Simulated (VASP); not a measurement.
# Ge in VASP: further runs

Runs on Ge. Level: LDA. Tasks: single point.

All numbers are computed with VASP 6.6.1; they aren't measurements. Logs are shortened: lines on timing, memory, paths and dates and some standing lists are left out, and cuts for length are marked.

**1. The cell of the first run**

The cell holds a slab with vacuum, 2 atoms: a = 3.958 Å, b = 3.958 Å, c = 28.000 Å, α = 90.00°, β = 90.00°, γ = 120.00°.

**2. Single point, LDA**

File INCAR:

```
SYSTEM = Ge
PREC     = Accurate       ! precision mode
ENCUT    = 410            ! plane-wave cutoff, eV
EDIFF    = 1E-6           ! SCF threshold, eV
ISMEAR   = 0              ! smearing method
SIGMA    = 0.1            ! smearing width, eV
LREAL    = .False.        ! projectors in reciprocal space
LASPH    = .True.         ! aspherical terms in the spheres
NELM     = 120            ! most SCF steps
ALGO     = Normal         ! electronic algorithm
ISIF     = 2              ! what is computed and relaxed
LWAVE    = .False.        ! write WAVECAR
LCHARG   = .True.         ! write CHGCAR
LDIPOL   = .True.       
IDIPOL   = 3            
DIPOL    = 0.5 0.5 0.500
GGA      = CA             ! functional
LELF     = .True.         ! ELF
LVHAR    = .True.       
LVACPOTAV= .True.       
NBANDS   = 21             ! bands
GGA_COMPAT= .False.      
NELMDL   = -8
```

File KPOINTS:

```
regular mesh
0
Gamma
  12 12 1
  0 0 0
```

File POSCAR:

```
Ge
1.0
    3.9580000000      0.0000000000      0.0000000000
   -1.9790000000      3.4277285482      0.0000000000
    0.0000000000      0.0000000000     28.0000000000
Ge
2
Direct
    0.3333333333      0.6666666667      0.5178571429
    0.6666666667      0.3333333333      0.4821428571
```

Potentials or basis: VASP PAW LDA potentials, release 64 (Ge_d).

Command:

```sh
cat potpaw_LDA.64/Ge_d/POTCAR > POTCAR
mpirun -np 1 vasp_std > vasp.out
```

OUTCAR:

```text
SYSTEM = Ge
   PREC = Accurate
   ENCUT = 410
   EDIFF = 1E-6
   ISMEAR = 0
   LREAL = .False.
   LASPH = .True.
   NELM = 120
   ISIF = 2
   GGA = CA
   NELMDL = -8

 ion  position               nearest neighbor table
   1  0.333  0.667  0.518-   2 2.49   2 2.49   2 2.49
   2  0.667  0.333  0.482-   1 2.49   1 2.49   1 2.49

  LATTYP: Found a hexagonal cell.
 ALAT       =     3.9580000000
 C/A-ratio  =     7.0742799394

  Lattice vectors:

 A1 = (   3.9580000000,   0.0000000000,   0.0000000000)
 A2 = (  -1.9790000000,   3.4277285482,   0.0000000000)
 A3 = (   0.0000000000,   0.0000000000,  28.0000000000)

Analysis of symmetry for initial positions (statically):
=====================================================================
 Subroutine PRICEL returns:
 Original cell was already a primitive cell.

 Routine SETGRP: Setting up the symmetry group for a
 hexagonal supercell.

 Subroutine GETGRP returns: Found 12 space group operations
 (whereof 12 operations were pure point group operations)
 out of a pool of 24 trial point group operations.

The static configuration has the point symmetry D_3d.

Analysis of symmetry for dynamics (positions and initial velocities):
=====================================================================
 Subroutine PRICEL returns:
 Original cell was already a primitive cell.

 Routine SETGRP: Setting up the symmetry group for a
 hexagonal supercell.

 Subroutine GETGRP returns: Found 12 space group operations
 (whereof 12 operations were pure point group operations)
 out of a pool of 24 trial point group operations.

The dynamic configuration has the point symmetry D_3d.

 Subroutine INISYM returns: Found 12 space group operations
 (whereof 12 operations are pure point group operations),
 and found     1 'primitive' translations

----------------------------------------------------------------------------------------

                                     Primitive cell

  volume of cell :     379.8746

  direct lattice vectors                    reciprocal lattice vectors
     3.958000000  0.000000000  0.000000000     0.252652855  0.145869194  0.000000000
    -1.979000000  3.427728548  0.000000000     0.000000000  0.291738388  0.000000000
     0.000000000  0.000000000 28.000000000     0.000000000  0.000000000  0.035714286

  length of vectors
     3.958000000  3.958000000 28.000000000     0.291738388  0.291738388  0.035714286

  position of ions in fractional coordinates (direct lattice)
     0.333333333  0.666666667  0.517857143
     0.666666667  0.333333333  0.482142857

  ion indices of the primitive-cell ions
   primitive index   ion index
                 1           1
                 2           2

----------------------------------------------------------------------------------------

 KPOINTS: regular mesh

Automatic generation of k-mesh.
 Grid dimensions read from file:
 generate k-points for:   12   12    1

 Generating k-lattice:

  Cartesian coordinates                     Fractional coordinates (reciprocal lattice)
     0.021054405  0.012155766  0.000000000     0.083333333  0.000000000  0.000000000
     0.000000000  0.024311532  0.000000000     0.000000000  0.083333333  0.000000000
     0.000000000  0.000000000  0.035714286     0.000000000  0.000000000  1.000000000

  Length of vectors
     0.024311532  0.024311532  0.035714286

  Shift w.r.t. Gamma in fractional coordinates (k-lattice)
     0.000000000  0.000000000  0.000000000

 Subroutine IBZKPT returns following result:
 ===========================================

 Found     19 irreducible k-points:

 Following reciprocal coordinates:
            Coordinates               Weight
  0.000000  0.000000  0.000000      1.000000
  0.083333  0.000000  0.000000      6.000000
  0.166667 -0.000000  0.000000      6.000000
  0.250000  0.000000  0.000000      6.000000
  0.333333  0.000000  0.000000      6.000000
  0.416667  0.000000  0.000000      6.000000
[... 11 lines left out ...]
  0.333333  0.250000  0.000000     12.000000
  0.333333  0.333333  0.000000      2.000000
   k-points           NKPTS =     19   k-points in BZ     NKDIM =     19   number of bands    NBANDS=     21
   number of dos      NEDOS =    301   number of ions     NIONS =      2
   total plane-waves  NPLWV = 150528
   dimension x,y,z NGX =    28 NGY =   28 NGZ =  192
   dimension x,y,z NGXF=    56 NGYF=   56 NGZF=  384
   ions per type =               2
   NGX,Y,Z   is equivalent  to a cutoff of  11.76, 11.76, 11.40 a.u.
   NGXF,Y,Z  is equivalent  to a cutoff of  23.52, 23.52, 22.80 a.u.
 SYSTEM =  Ge
   PREC   = accura    normal or accurate (medium, high low for compatibility)
   ISTART =      0    job   : 0-new  1-cont  2-samecut
   ICHARG =      2    charge: 1-file 2-atom 10-const
   ISPIN  =      1    spin polarized calculation?
   LNONCOLLINEAR =      F non collinear calculations
   LSORBIT =      F    spin-orbit coupling
   LASPH  =      T    aspherical Exc in radial PAW
   ENCUT  =  410.0 eV  30.13 Ry    5.49 a.u.   6.53  6.53 46.23*2*pi/ulx,y,z
   NELM   =    120;   NELMIN=  2; NELMDL= -8     # of ELM steps
   EDIFF  = 0.1E-05   stopping-criterion for ELM
   LREAL  =      F    real-space projection
   EDIFFG = 0.1E-04   stopping-criterion for IOM
   NSW    =      0    number of steps for IOM
   IBRION =     -1    ionic relax: 0-MD 1-quasi-New 2-CG
   NFREE  =      0    steps in history (QN), initial steepest desc. (CG)
   ISIF   =      2    stress and relaxation
   ISYM   =      2    0-nonsym 1-usesym 2-fastsym
   POTIM  = 0.5000    time-step for ionic-motion
   TEBEG  =    0.0;   TEEND  =   0.0 temperature during run
   PSTRESS=    0.0 pullay stress
   NELECT =      28.0000    total number of electrons
   NUPDOWN=      -1.0000    fix difference up-down
   EMIN   =  10.00;   EMAX   =-10.00  energy-range for DOS
   EFERMI =   0.00;   METHOD = LEGACY
   ISMEAR =     0;   SIGMA  =   0.10  broadening in eV -4-tet -1-fermi 0-gaus
   EFERMI_NEDOS =   21; number of points for ismear=-14 and -15
   IALGO  =     38    algorithm
   IMIX   =      4    mixing-type and parameters
     AMIX     =   0.40;   BMIX     =  1.00
     AMIX_MAG =   1.60;   BMIX_MAG =  1.00
  volume/ion in A,a.u.               =     189.94      1281.76
  Fermi-wavevector in a.u.,A,eV,Ry     =   0.686406  1.297118  6.410419  0.471153
  Thomas-Fermi vector in A             =   1.766625
   LORBIT       =      0    0 simple, 1 ext, 2 COOP (PROOUT), +10 PAW based schemes
   GGA     = CA    functional components
   LHFCALC =     F    Hartree Fock is set to
   AEXX    =    0.0000 exact exchange contribution
   IVDW    =     0    specifies the selected vdW correction
   LEPSILON=     F    determine dielectric tensor
   LRPA    =     F    only Hartree local field effects (RPA)
 non-spin polarized calculation
 Gauss-broadening in eV      SIGMA  =   0.10
  energy-cutoff  :      410.00
  volume of cell :      379.87
 maximum number of plane-waves:      7269
 NGX is ok and might be reduce to    28

 number of electron      27.9999970 magnetization

 dipolmoment           0.000000      0.000000      0.000000 electrons x Angstroem

 Free energy of the ion-electron system (eV)
  ---------------------------------------------------
  ext. energy  EPLUGINS =         0.00000000
  ---------------------------------------------------
  free energy    TOTEN  =        -8.88405981 eV

  energy without entropy =       -8.87675124  energy(sigma->0) =       -8.88040552

 E-fermi :  -3.3855     XC(G=0):  -1.7748

 val. band max:       -3.6775987857   @ k =   0.0833   0.0833   0.0000
 cond. band min:      -3.3574322829   @ k =   0.3333   0.2500   0.0000
 fundamental gap:      0.3201665028
 Fermi energy:        -3.3854747766

 k-point     1 :       0.0000    0.0000    0.0000
  band No.  band energies     occupation
      1     -27.9330      2.00000
      2     -27.9330      2.00000
      3     -27.8618      2.00000
      4     -27.8542      2.00000
      5     -27.8542      2.00000
      6     -27.8235      2.00000
[... 13 lines left out ...]
     20       0.9992      0.00000
     21       1.3441      0.00000

 k-point     2 :       0.0833    0.0000    0.0000
  band No.  band energies     occupation
      1     -27.9330      2.00000
      2     -27.9327      2.00000
      3     -27.8590      2.00000
      4     -27.8556      2.00000
      5     -27.8518      2.00000
      6     -27.8205      2.00000
[... 13 lines left out ...]
     20       1.0933      0.00000
     21       1.4372      0.00000

 k-point     3 :       0.1667   -0.0000    0.0000
  band No.  band energies     occupation
      1     -27.9320      2.00000
      2     -27.9319      2.00000
      3     -27.8645      2.00000
      4     -27.8453      2.00000
      5     -27.8450      2.00000
      6     -27.8135      2.00000
[... 13 lines left out ...]
     20       1.6040      0.00000
     21       1.7214      0.00000

 k-point     4 :       0.2500    0.0000    0.0000
  band No.  band energies     occupation
      1     -27.9304      2.00000
      2     -27.9287      2.00000
      3     -27.8720      2.00000
      4     -27.8351      2.00000
      5     -27.8317      2.00000
      6     -27.8043      2.00000
[... 13 lines left out ...]
     20       2.2315      0.00000
     21       2.2652      0.00000

 k-point     5 :       0.3333    0.0000    0.0000
  band No.  band energies     occupation
      1     -27.9287      2.00000
      2     -27.9227      2.00000
      3     -27.8795      2.00000
      4     -27.8235      2.00000
      5     -27.8219      2.00000
      6     -27.7920      2.00000
[... 13 lines left out ...]
     20       2.5997      0.00000
     21       2.8150      0.00000

 k-point     6 :       0.4167    0.0000    0.0000
  band No.  band energies     occupation
      1     -27.9272      2.00000
      2     -27.9157      2.00000
      3     -27.8862      2.00000
      4     -27.8179      2.00000
      5     -27.8128      2.00000
      6     -27.7787      2.00000
[... 13 lines left out ...]
     20       3.1363      0.00000
     21       3.3041      0.00000

 k-point     7 :       0.5000    0.0000    0.0000
  band No.  band energies     occupation
      1     -27.9266      2.00000
      2     -27.9118      2.00000
      3     -27.8895      2.00000
      4     -27.8172      2.00000
      5     -27.8077      2.00000
      6     -27.7723      2.00000
[... 13 lines left out ...]
     20       3.7458      0.00000
     21       3.9084      0.00000
[... 171 lines left out ...]
      1     -27.9281      2.00000
      2     -27.9144      2.00000
      3     -27.8893      2.00000
      4     -27.8111      2.00000
      5     -27.8017      2.00000
      6     -27.7785      2.00000
[... 13 lines left out ...]
     20       3.4329      0.00000
     21       3.5885      0.00000

 k-point    16 :       0.4167    0.1667    0.0000
  band No.  band energies     occupation
      1     -27.9276      2.00000
      2     -27.9104      2.00000
      3     -27.8938      2.00000
      4     -27.8038      2.00000
      5     -27.8020      2.00000
      6     -27.7711      2.00000
[... 13 lines left out ...]
     20       4.1718      0.00000
     21       4.2920      0.00000

 k-point    17 :       0.2500    0.2500    0.0000
  band No.  band energies     occupation
      1     -27.9286      2.00000
      2     -27.9153      2.00000
      3     -27.8889      2.00000
      4     -27.8110      2.00000
      5     -27.7964      2.00000
      6     -27.7819      2.00000
[... 13 lines left out ...]
     20       3.1918      0.00000
     21       3.4593      0.00000

 k-point    18 :       0.3333    0.2500    0.0000
  band No.  band energies     occupation
      1     -27.9278      2.00000
      2     -27.9095      2.00000
      3     -27.8966      2.00000
      4     -27.7989      2.00000
      5     -27.7954      2.00000
      6     -27.7672      2.00000
[... 13 lines left out ...]
     20       4.0458      0.00000
     21       4.1700      0.00000

 k-point    19 :       0.3333    0.3333    0.0000
  band No.  band energies     occupation
      1     -27.9276      2.00000
      2     -27.9037      2.00000
      3     -27.9037      2.00000
      4     -27.7937      2.00000
      5     -27.7935      2.00000
      6     -27.7564      2.00000
[... 13 lines left out ...]
     20       4.0378      0.00000
     21       4.0378      0.00000

------------------------ aborting loop because EDIFF is reached ----------------------------------------

  FORCE on cell =-STRESS in cart. coord.  units (eV):
  Direction    XX          YY          ZZ          XY          YZ          ZX
  --------------------------------------------------------------------------------------
  -------------------------------------------------------------------------------------
  Total       -1.3830124     -1.3830124     -1.5181588      0.0000000      0.0000000      0.0000000
  in kB       -5.8330594     -5.8330594     -6.4030595      0.0000000      0.0000000      0.0000000
  external PRESSURE =      -6.0230594 kB  Pullay stress =       0.0000000 kB

 VOLUME and BASIS-vectors are now :
 -----------------------------------------------------------------------------
  energy-cutoff  :      410.00
  volume of cell :      379.87
      direct lattice vectors                 reciprocal lattice vectors
     3.958000000  0.000000000  0.000000000     0.252652855  0.145869194  0.000000000
    -1.979000000  3.427728548  0.000000000     0.000000000  0.291738388  0.000000000
     0.000000000  0.000000000 28.000000000     0.000000000  0.000000000  0.035714286

 POSITION                                       TOTAL-FORCE (eV/Angst)
 -----------------------------------------------------------------------------------
     -0.00000      2.28515     14.50000         0.000000     -0.000000     -1.409505
      1.97900      1.14258     13.50000        -0.000000      0.000000      1.409505
 -----------------------------------------------------------------------------------
    total drift:                                0.000000      0.000000      0.000000

  FREE ENERGIE OF THE ION-ELECTRON SYSTEM (eV)
  ---------------------------------------------------
  free  energy   TOTEN  =        -8.8840598069 eV

  energy  without entropy=       -8.8767512373  energy(sigma->0) =       -8.88040552

 vacuum level on the upper side and lower side of the slab         1.050         1.050
```

Run time: 3.5 min. Hardware: 1 thread of Intel Xeon 8481C, shared host; peak memory 0.33 GiB.

Results:

| Item | Value |
| --- | --- |
| Free energy | -8.8841 eV |
| Largest force | 1.410 eV/Å |
| Band gap on the k mesh | zero (bands 14 and 15 overlap by 0.68 eV) |

Forces on the atoms (eV/Å):
```
Ge   0.000  0.000 -1.410
Ge   0.000  0.000  1.410
```

**3. Single point, LDA**

File INCAR:

```
PREC = Accurate ; ENCUT = 410
EDIFF = 1E-6 ; ISMEAR = 0
SIGMA = 0.1 ; LREAL = F
LASPH = T ; NELM = 120
ALGO = Normal ; ISIF = 2
LWAVE = F ; LCHARG = F
LDIPOL = T ; IDIPOL = 3
DIPOL = 0.5 0.5 0.500 ; GGA = CA
NBANDS = 21 ; GGA_COMPAT = F
NELMDL = -8
```

File KPOINTS:

```
regular mesh
0
Gamma
  12 12 1
```

File POSCAR:

```
Ge
1.0
    3.9580000000      0.0000000000      0.0000000000
   -1.9790000000      3.4277285482      0.0000000000
    0.0000000000      0.0000000000     28.0000000000
Ge
2
Direct
    0.3333333333      0.6666666667      0.5127500000
    0.6666666667      0.3333333333      0.4872500000
```

Potentials or basis: VASP PAW LDA potentials, release 64 (Ge_d).

Command:

```sh
cat potpaw_LDA.64/Ge_d/POTCAR > POTCAR
mpirun -np 1 vasp_std > vasp.out
```

Wall time 3.1 min (1 thread of Intel Xeon 8481C, shared host); peak memory 0.33 GiB.

It converged, with:

```
Free energy            : -9.1444 eV
Largest force          : 0.311 eV/Å
Band gap on the k mesh : zero (filled and empty bands touch)
```

Forces in eV/Å, atoms in the order of the input:
```
Ge   0.000  0.000 -0.311
Ge   0.000  0.000  0.311
```

Levels at points of the mesh, in eV from the Fermi level:
```
           k point  band 10  band 11  band 12  band 13  band 14  band 15  band 16  band 17  band 18  band 19
(0.00, 0.00, 0.00)   -24.25   -11.46    -3.61    -0.26    -0.26     0.91     2.23     4.09     4.09     4.48
(0.50, 0.00, 0.00)   -24.19    -9.30    -7.43    -1.90    -1.20     0.67     1.79     5.46     6.47     7.10
```

**4. Single point, LDA**

This run uses another cell than the first one.

File INCAR:

```
SYSTEM = Ge
PREC = Accurate
ENCUT = 410
EDIFF = 1E-6
ISMEAR = 0
SIGMA = 0.1
LREAL = .FALSE.
LASPH = .TRUE.
NELM = 120
ALGO = Normal
ISIF = 2
LWAVE = .FALSE.
LCHARG = .TRUE.
LDIPOL = .TRUE.
IDIPOL = 3
DIPOL = 0.5 0.5 0.500
GGA = CA
LELF = .TRUE.
LVHAR = .TRUE.
LVACPOTAV = .TRUE.
NBANDS = 21
GGA_COMPAT = .FALSE.
NELMDL = -8
```

File KPOINTS:

```
regular mesh
0
G
  12 12 1
  0 0 0
```

File POSCAR:

```
Ge
1.0
    4.1490000000      0.0000000000      0.0000000000
   -2.0745000000      3.5931394003      0.0000000000
    0.0000000000      0.0000000000     28.0000000000
Ge
2
Direct
    0.3333333333      0.6666666667      0.5153035714
    0.6666666667      0.3333333333      0.4846964286
```

Command:

```sh
cat potpaw_LDA.64/Ge_d/POTCAR > POTCAR
mpirun -np 1 vasp_std > vasp.out
```

Run time: 3.4 min. Hardware: 1 thread of Intel Xeon (Emerald Rapids), shared host; peak memory 0.33 GiB.

The run converged. Its results:

```yaml
Free_energy: -8.8781 eV
Largest_force: 1.123 eV/Å
Band_gap_on_the_k_mesh: zero (filled and empty bands touch)
```

Forces on the atoms (eV/Å):
```
Ge   0.000  0.000 -1.123
Ge   0.000  0.000  1.123
```

Levels at points of the mesh, in eV from the Fermi level:
| k point | band 12 | band 13 | band 14 | band 15 | band 16 | band 17 |
| --- | --- | --- | --- | --- | --- | --- |
| (0.00, 0.00, 0.00) | -3.81 | -0.04 | -0.04 | 0.59 | 2.03 | 3.88 |
| (0.50, 0.00, 0.00) | -6.95 | -1.42 | -1.17 | 0.59 | 1.88 | 5.10 |

[end of part 1 of 2]

The gap in the log of VASP goes by the Fermi energy; the results here count the filled bands.